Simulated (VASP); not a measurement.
# ZrO2 (l.b) (Fm-3m) in VASP: a series of runs

The runs below take ZrO2 (l.b) through single point, with LDA.

All numbers are computed with VASP 6.6.1; they aren't measurements. Logs are shortened: lines on timing, memory, paths and dates and some standing lists are left out, and cuts for length are marked.

### Step 1. The cell of the first run

It takes space group Fm-3m (No. 225, cubic). Conventional cell: a = 5.070 Å, b = 5.070 Å, c = 5.070 Å, α = 90.00°, β = 90.00°, γ = 90.00°. Zr (site symmetry m-3m) has 8 O at 2.20 Å within 2.9 Å. Within 2.9 Å of O (site symmetry -43m) lie 4 Zr at 2.20 Å and 6 O at 2.54 Å.

### Step 2. Single point, LDA

INCAR reads:

```
SYSTEM = ZrO2
PREC = Accurate ; ENCUT = 600
EDIFF = 1E-6 ; ISMEAR = 0
SIGMA = 0.1 ; LREAL = .False.
LASPH = .True. ; NELM = 120
ALGO = Normal ; ISIF = 2
LWAVE = .False. ; LCHARG = .True.
GGA = CA ; LELF = .True.
LVHAR = .True. ; NBANDS = 19
GGA_COMPAT = .False.
```

KPOINTS reads:

```
regular mesh
0
Gamma
  6 6 6
  0 0 0
```

POSCAR reads:

```
ZrO2
1.0
    0.0000000000      2.5350000000      2.5350000000
    2.5350000000      0.0000000000      2.5350000000
    2.5350000000      2.5350000000      0.0000000000
Zr O
1 2
Direct
    0.0000000000      0.0000000000      0.0000000000
    0.2500000000      0.2500000000      0.2500000000
    0.7500000000      0.7500000000      0.7500000000
```

Potentials or basis: VASP PAW LDA potentials, release 64 (Zr_sv, O).

Started as:

```bash
cat potpaw_LDA.64/Zr_sv/POTCAR potpaw_LDA.64/O/POTCAR > POTCAR
mpirun -np 1 vasp_std > vasp.out
```

OUTCAR:

```text
SYSTEM = ZrO2
   PREC = Accurate
   ENCUT = 600
   EDIFF = 1E-6
   ISMEAR = 0
   LREAL = .False.
   LASPH = .True.
   NELM = 120
   ISIF = 2
   GGA = CA

 ion  position               nearest neighbor table
   1  0.000  0.000  0.000-   3 2.20   3 2.20   3 2.20   2 2.20   3 2.20   2 2.20   2 2.20   2 2.20

   2  0.250  0.250  0.250-   1 2.20   1 2.20   1 2.20   1 2.20
   3  0.750  0.750  0.750-   1 2.20   1 2.20   1 2.20   1 2.20

  LATTYP: Found a face centered cubic cell.
 ALAT       =     5.0700000000

  Lattice vectors:

 A1 = (   0.0000000000,   2.5350000000,   2.5350000000)
 A2 = (   2.5350000000,   0.0000000000,   2.5350000000)
 A3 = (   2.5350000000,   2.5350000000,   0.0000000000)

Analysis of symmetry for initial positions (statically):
=====================================================================
 Subroutine PRICEL returns:
 Original cell was already a primitive cell.

 Routine SETGRP: Setting up the symmetry group for a
 face centered cubic supercell.

 Subroutine GETGRP returns: Found 48 space group operations
 (whereof 48 operations were pure point group operations)
 out of a pool of 48 trial point group operations.

The static configuration has the point symmetry O_h .

Analysis of symmetry for dynamics (positions and initial velocities):
=====================================================================
 Subroutine PRICEL returns:
 Original cell was already a primitive cell.

 Routine SETGRP: Setting up the symmetry group for a
 face centered cubic supercell.

 Subroutine GETGRP returns: Found 48 space group operations
 (whereof 48 operations were pure point group operations)
 out of a pool of 48 trial point group operations.

The dynamic configuration has the point symmetry O_h .

 Subroutine INISYM returns: Found 48 space group operations
 (whereof 48 operations are pure point group operations),
 and found     1 'primitive' translations

----------------------------------------------------------------------------------------

                                     Primitive cell

  volume of cell :      32.5810

  direct lattice vectors                    reciprocal lattice vectors
     0.000000000  2.535000000  2.535000000    -0.197238659  0.197238659  0.197238659
     2.535000000  0.000000000  2.535000000     0.197238659 -0.197238659  0.197238659
     2.535000000  2.535000000  0.000000000     0.197238659  0.197238659 -0.197238659

  length of vectors
[... 73 lines left out ...]
   ENCUT  =  600.0 eV  44.10 Ry    6.64 a.u.   7.16  7.16  7.16*2*pi/ulx,y,z
   NELM   =    120;   NELMIN=  2; NELMDL= -5     # of ELM steps
   EDIFF  = 0.1E-05   stopping-criterion for ELM
   LREAL  =      F    real-space projection
   EDIFFG = 0.1E-04   stopping-criterion for IOM
   NSW    =      0    number of steps for IOM
   IBRION =     -1    ionic relax: 0-MD 1-quasi-New 2-CG
   NFREE  =      0    steps in history (QN), initial steepest desc. (CG)
   ISIF   =      2    stress and relaxation
   ISYM   =      2    0-nonsym 1-usesym 2-fastsym
   POTIM  = 0.5000    time-step for ionic-motion
   TEBEG  =    0.0;   TEEND  =   0.0 temperature during run
   PSTRESS=    0.0 pullay stress
   NELECT =      24.0000    total number of electrons
   NUPDOWN=      -1.0000    fix difference up-down
   EMIN   =  10.00;   EMAX   =-10.00  energy-range for DOS
   EFERMI =   0.00;   METHOD = LEGACY
   ISMEAR =     0;   SIGMA  =   0.10  broadening in eV -4-tet -1-fermi 0-gaus
   EFERMI_NEDOS =   21; number of points for ismear=-14 and -15
   IALGO  =     38    algorithm
   IMIX   =      4    mixing-type and parameters
     AMIX     =   0.40;   BMIX     =  1.00
     AMIX_MAG =   1.60;   BMIX_MAG =  1.00
  volume/ion in A,a.u.               =      10.86        73.29
  Fermi-wavevector in a.u.,A,eV,Ry     =   1.478509  2.793977 29.742181  2.185989
  Thomas-Fermi vector in A             =   2.592781
   LORBIT       =      0    0 simple, 1 ext, 2 COOP (PROOUT), +10 PAW based schemes
   GGA     = CA    functional components
   LHFCALC =     F    Hartree Fock is set to
   AEXX    =    0.0000 exact exchange contribution
   IVDW    =     0    specifies the selected vdW correction
   LEPSILON=     F    determine dielectric tensor
   LRPA    =     F    only Hartree local field effects (RPA)
 non-spin polarized calculation
 Gauss-broadening in eV      SIGMA  =   0.10
  energy-cutoff  :      600.00
  volume of cell :       32.58
 maximum number of plane-waves:      1106
 NGX is ok and might be reduce to    30
   NGX = 15   NGY = 15   NGZ = 15

 number of electron      23.9999996 magnetization

 Free energy of the ion-electron system (eV)
  ---------------------------------------------------
  ext. energy  EPLUGINS =         0.00000000
  ---------------------------------------------------
  free energy    TOTEN  =       -31.36003408 eV

  energy without entropy =      -31.36003408  energy(sigma->0) =      -31.36003408

 E-fermi :   7.6883     XC(G=0): -12.3384

 val. band max:        7.0749537437   @ k =   0.5000   0.5000   0.0000
 cond. band min:      10.3379993371   @ k =   0.0000   0.0000   0.0000
 fundamental gap:      3.2630455935
 Fermi energy:         7.6882707124

 k-point     1 :       0.0000    0.0000    0.0000
  band No.  band energies     occupation
      1     -40.6051      2.00000
      2     -18.5934      2.00000
      3     -18.5934      2.00000
      4     -18.5934      2.00000
      5     -10.9068      2.00000
      6      -8.1920      2.00000
[... 329 lines left out ...]
      6      -8.8394      2.00000
[... 11 lines left out ...]
     18      19.5183      0.00000
     19      21.8371      0.00000

------------------------ aborting loop because EDIFF is reached ----------------------------------------

  FORCE on cell =-STRESS in cart. coord.  units (eV):
  Direction    XX          YY          ZZ          XY          YZ          ZX
  --------------------------------------------------------------------------------------
  -------------------------------------------------------------------------------------
  Total       -1.2494054     -1.2494054     -1.2494054      0.0000000     -0.0000000     -0.0000000
  in kB      -61.4398405    -61.4398405    -61.4398405      0.0000000     -0.0000000     -0.0000000
  external PRESSURE =     -61.4398405 kB  Pullay stress =       0.0000000 kB

 VOLUME and BASIS-vectors are now :
 -----------------------------------------------------------------------------
  energy-cutoff  :      600.00
  volume of cell :       32.58
      direct lattice vectors                 reciprocal lattice vectors
     0.000000000  2.535000000  2.535000000    -0.197238659  0.197238659  0.197238659
     2.535000000  0.000000000  2.535000000     0.197238659 -0.197238659  0.197238659
     2.535000000  2.535000000  0.000000000     0.197238659  0.197238659 -0.197238659

 POSITION                                       TOTAL-FORCE (eV/Angst)
 -----------------------------------------------------------------------------------
      0.00000      0.00000      0.00000        -0.000000      0.000000      0.000000
      1.26750      1.26750      1.26750         0.000000      0.000000     -0.000000
      3.80250      3.80250      3.80250        -0.000000     -0.000000      0.000000
 -----------------------------------------------------------------------------------
    total drift:                                0.000000     -0.000000      0.000000

  FREE ENERGIE OF THE ION-ELECTRON SYSTEM (eV)
  ---------------------------------------------------
  free  energy   TOTEN  =       -31.3600340795 eV

  energy  without entropy=      -31.3600340795  energy(sigma->0) =      -31.36003408
```

stdout:

```text
POSCAR found type information on POSCAR ZrO
 POSCAR found :  2 types and       3 ions
 scaLAPACK will be used
 LDA part: xc-table for (Slater(with rela. corr.)+CA(PZ))
 , standard interpolation
 POSCAR, INCAR and KPOINTS ok, starting setup
 FFT: planning ... GRIDC
 FFT: planning ... GRID_SOFT
 FFT: planning ... GRID
 WAVECAR not read
 entering main loop
```

Wall time 18 s (1 thread of Intel Xeon 6975P-C, shared host); peak memory 0.15 GiB.

Results:

```yaml
Free_energy: -31.3600 eV
Pressure: -6.1 GPa
Band_gap_on_the_k_mesh: 3.26 eV, indirect (least direct gap 3.70 eV)
```

Levels at points of the mesh, in eV from the valence-band top:
```
           k point  band 9  band 10  band 11  band 12  band 13  band 14  band 15  band 16
(0.00, 0.00, 0.00)   -5.36    -0.55    -0.55    -0.55     3.26     3.26     6.48     9.54
(0.50, 0.00, 0.00)   -2.59    -2.51    -1.67    -1.67     3.94     3.94     6.23     8.59
(0.50, 0.50, 0.00)   -3.20    -1.54    -1.54     0.00     3.70     4.72     5.97     7.38
```

A k mesh can miss the band edges. Expect the measured gap to be larger: semilocal functionals such as LDA lack the derivative discontinuity.

### Step 3. Single point, LDA

This run uses another cell than the first one, of 10.58 Å³/atom, 0.974 times its volume.

INCAR reads:

```
PREC = Accurate
ENCUT = 600
EDIFF = 1E-6
ISMEAR = 0
SIGMA = 0.02
LREAL = F
LASPH = T
NELM = 120
ALGO = Normal
ISIF = 2
LWAVE = F
LCHARG = T
GGA = CA
LELF = T
LVHAR = T
NBANDS = 19
GGA_COMPAT = F
```

KPOINTS reads:

```
regular mesh
0
Gamma
  8 8 8
```

POSCAR reads:

```
ZrO2
1.0
    0.0000000000      2.5132362119      2.5132362119
    2.5132362119      0.0000000000      2.5132362119
    2.5132362119      2.5132362119      0.0000000000
Zr O
1 2
Direct
    0.0000000000      0.0000000000      0.0000000000
    0.2500000000      0.2500000000      0.2500000000
    0.7500000000      0.7500000000      0.7500000000
```

Potentials or basis: VASP PAW LDA potentials, release 64 (Zr_sv, O).

Started as:

```bash
cat potpaw_LDA.64/Zr_sv/POTCAR potpaw_LDA.64/O/POTCAR > POTCAR
mpirun -np 1 vasp_std > vasp.out
```

Wall time 19 s (1 thread of Intel Xeon 6975P-C, shared host); peak memory 0.15 GiB.

It converged, with:

```
Free energy            : -31.3722 eV
Pressure               : 0.6 GPa
Band gap on the k mesh : 3.33 eV, indirect (least direct gap 3.79 eV)
```

Levels at points of the mesh, in eV from the valence-band top:
| k point | band 10 | band 11 | band 12 | band 13 | band 14 | band 15 |
| --- | --- | --- | --- | --- | --- | --- |
| (0.00, 0.00, 0.00) | -0.56 | -0.56 | -0.56 | 3.33 | 3.33 | 6.67 |
| (0.50, 0.00, 0.00) | -2.53 | -1.69 | -1.69 | 4.04 | 4.04 | 6.47 |
| (0.50, 0.50, 0.00) | -1.58 | -1.58 | 0.00 | 3.79 | 4.85 | 6.21 |

### Step 4. Single point, LDA

This run uses another cell than the first one, of 10.58 Å³/atom, 0.974 times its volume.

INCAR reads:

```
SYSTEM = ZrO2
ALGO = Normal
EDIFF = 1E-6
ENCUT = 600
GGA = CA
GGA_COMPAT = .False.
ISIF = 2
ISMEAR = 0
LASPH = .True.
LCHARG = .False.
LREAL = .False.
LWAVE = .False.
NBANDS = 19
NELM = 120
PREC = Accurate
SIGMA = 0.02
```

KPOINTS reads:

```
k-points
0
Gamma
  8 8 8
  0 0 0
```

POSCAR is that of step 3.

Started as:

```bash
cat potpaw_LDA.64/Zr_sv/POTCAR potpaw_LDA.64/O/POTCAR > POTCAR
mpirun -np 1 vasp_std > vasp.out
```

It used 16 s of CPU time on 1 thread of Intel Xeon 6975P-C (shared host).

Results (log left out):

* Free energy: -31.3722 eV
* Pressure: 0.6 GPa
* Band gap on the k mesh: 3.33 eV, indirect (least direct gap 3.79 eV)

Levels at points of the mesh, in eV from the valence-band top:
```
           k point  band 10  band 11  band 12  band 13  band 14  band 15
(0.00, 0.00, 0.00)    -0.56    -0.56    -0.56     3.33     3.33     6.67
(0.50, 0.00, 0.00)    -2.53    -1.69    -1.69     4.04     4.04     6.47
(0.50, 0.50, 0.00)    -1.58    -1.58     0.00     3.79     4.85     6.21
```

A k mesh can miss the band edges.
